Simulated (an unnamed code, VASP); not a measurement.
# One calculation of Cr, two programs

File INCAR:

```
SYSTEM = Cr
PREC = Accurate ; ENCUT = 700
EDIFF = 1E-6 ; ISMEAR = -1
SIGMA = 0.05 ; LREAL = .FALSE.
LASPH = .TRUE. ; NELM = 200
ALGO = Normal ; ISIF = 2
LWAVE = .FALSE. ; LCHARG = .TRUE.
ISPIN = 2 ; MAGMOM = -3 3
LORBIT = 11 ; LMAXMIX = 4
LDAU = .TRUE. ; LDAUTYPE = 2
LDAUL = 2 ; LDAUU = 1
LDAUJ = 0 ; LDAUPRINT = 1
GGA = PE ; LELF = .TRUE.
LVHAR = .TRUE. ; NBANDS = 25
GGA_COMPAT = .FALSE.
```

KPOINTS

```
regular mesh
0
G
  11 11 11
  0 0 0
```

File POSCAR:

```
Cr
1.0
    2.9688993551      0.0000000000      0.0000000000
    0.0000000000      2.9688993551      0.0000000000
    0.0000000000      0.0000000000      2.9688993551
Cr
2
Direct
    0.0000000000      0.0000000000      0.0000000000
    0.5000000000      0.5000000000      0.5000000000
```

Input for the unnamed code:

```yaml
crystal:
  lattice:
    - [2.9688993551, 0.0, 0.0]
    - [0.0, 2.9688993551, 0.0]
    - [0.0, 0.0, 2.9688993551]
  atoms:
    - { symbol: Cr, position: [0.0, 0.0, 0.0], spin: -3.0 }
    - { symbol: Cr, position: [0.5, 0.5, 0.5], spin: 3.0 }
magnetization:
  spin_polarized: true
kpoints:
  mp_grid: { grid: [11, 11, 11] }
scf:
  occupations: { method: fermi_dirac, width: 0.05 }
hamiltonian:
  xc: pbe
  pseudopotentials: { kind: paw }
  hubbard: { sites: [{ species: Cr, l: d, u_eff: 1 }] }
output:
  forces: true
  stress: true
  eigenvalues: true
  hubbard: { sites: [{ species: Cr, l: d }] }
  populations: true
  write_density: true
  write_potential: true
  elf: true
  volumetric_format: npy
```

Alike in both runs: task single point; functional PBE; k mesh 11 × 11 × 11; occupations fermi-dirac, width 0.05 eV; collinear spin; Hubbard terms Cr d U = 1.0 eV.

```csv
,VASP,unnamed code
version,VASP 6.6.1,unnamed code
potentials or method,"VASP PAW PBE potentials, release 64 (Cr_sv)","PAW with the unnamed code's default frozen-core files, scalar-relativistic"
plane-wave cutoff (eV),700,420
valence electrons in the cell,28,28
```

```tsv
	VASP	unnamed code	unnamed code less VASP
pressure (GPa)	-2.9	3.5	+6.38
net moment per atom (μB)	0.00	0.00	0.000
size of the moment on the site where the two differ most (μB)	2.18	2.53	+0.348
```

Site moments also hang on the region over which each program counts them. The programs project onto different local orbitals, so the same U acts differently, and such runs can settle in different states. The unnamed code's warnings: filled band counts differ across k points.

Cost of the runs:

|  | unnamed code | VASP |
| --- | --- | --- |
| wall time | 4.4 s | not given |
| run on | 1 thread | 1 core |
| processor | Arm Neoverse V2 | AMD EPYC 7R13 (Zen 3) |
| launch command | `dft run input.yaml --threads 1 --pin off --max-ram 3072MiB --backend cpu --events-out ev --progress --plain --runs-dir out` | `mpirun -np 1 vasp_std > vasp.out` |

Each run was timed once on a host shared with other jobs, which can slow it. A run may also have computed things that aren't shown. The unnamed code was a development build. These times show the scale of the cost.
